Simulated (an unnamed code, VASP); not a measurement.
**Two plane-wave programs on CaSe**

```xyz
2
Lattice="0.0000 2.9230 2.9827 2.9230 0.0000 2.9827 2.9230 2.9230 0.0000" Properties=species:S:1:pos:R:3 pbc="T T T"
Ca    0.0000    0.0000    0.0000
Se    2.9230    2.9230    2.9827
```

Change from the starting cell: epitaxial_xy strain -1.5%.

Alike in both runs: task single point; functional r2SCAN; k mesh 8 × 8 × 8; no spin polarisation.

```csv
,VASP,unnamed code
version,VASP 6.6.1,unnamed code
potentials or method,"VASP PAW PBE potentials, release 64 (Ca_sv, Se)","plane waves, PAW"
plane-wave cutoff (eV),520,500
occupations,"gaussian, width 0.01 eV",fixed
valence electrons in the cell,16,26
```

VASP gave:

| Item | Value |
| --- | --- |
| gap on the k mesh at the Fermi level (eV) | 2.45 |
| pressure (GPa) | 1.7 |
| traceless stress, the component that is largest in VASP (GPa) | -1.45 |

**Question.** What did the unnamed code give for the same quantities?

**Answer.** gap on the k mesh at the Fermi level (eV): 2.45; pressure (GPa): 1.4; traceless stress, the component that is largest in VASP (GPa): -1.42.

VASP's potentials were made for PBE, not for r2SCAN. VASP's potentials hold 16 valence electrons a cell and the unnamed code's 26, so a difference there can come from the potentials and not from the codes.

How long it took:

|  | VASP | unnamed code |
| --- | --- | --- |
| wall time | not given | 4.8 s |
| run on | 1 core | 2 threads |
| processor | virtual AMD Turin | Arm Neoverse V1 |
| launch command | `mpirun -np 1 vasp_std > vasp.out` | `dft run input.yaml --threads 2 --pin off --max-ram 2211MiB --backend cpu --events-out ev --progress --plain --runs-dir out` |

Each time is that of a single run on a host shared with other jobs, which can slow it. A run may also have computed things that aren't shown. The unnamed code was a development build.
